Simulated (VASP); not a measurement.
Here is a VASP 6.6.1 calculation.

The input INCAR:

```
SYSTEM = TlPdCl3
PREC = Accurate
ENCUT = 520
EDIFF = 1E-6
ISMEAR = 0
SIGMA = 0.1
LREAL = .FALSE.
LASPH = .TRUE.
NELM = 150
ALGO = Normal
ISIF = 2
LWAVE = .FALSE.
LCHARG = .FALSE.
ISPIN = 2
MAGMOM = 0 0.66 0 0 0
LORBIT = 11
LMAXMIX = 4
GGA = PE
NBANDS = 34
```

KPOINTS

```
Automatic mesh
0
G
  8 8 8
  0 0 0
```

POSCAR

```
TlPdCl3
1.0
    5.3574127888      0.0000000000      0.0000000000
    0.0000000000      5.3574127888      0.0000000000
    0.0000000000      0.0000000000      5.3574127888
Tl Pd Cl
1 1 3
Direct
    0.5000000000      0.5000000000      0.5000000000
    0.0000000000      0.0000000000      0.0000000000
    0.0000000000      0.5000000000      0.5000000000
    0.5000000000      0.0000000000      0.5000000000
    0.5000000000      0.5000000000      0.0000000000
```

Potentials or basis: VASP PAW PBE potentials, release 64 (Tl_d, Pd, Cl).

Launch:

```console
$ cat potpaw_PBE.64/Tl_d/POTCAR potpaw_PBE.64/Pd/POTCAR potpaw_PBE.64/Cl/POTCAR > POTCAR
$ mpirun -np 1 vasp_std > vasp.out
```

Q: What does it give for the net moment?

A: 0.61 μB per cell.

Q: Estimate the site moments.

A: Tl -0.00; Pd +0.58; Cl +0.01 μB.

Q: Estimate the pressure.

A: -0.1 GPa.

Caveat: a moment this small can come from the mesh or the smearing.

Timing: the PBE single point behind this (5 atoms in its input) took 4.6 min on one MPI rank of Intel Xeon (Emerald Rapids). The host was shared with other jobs, which can slow a run.
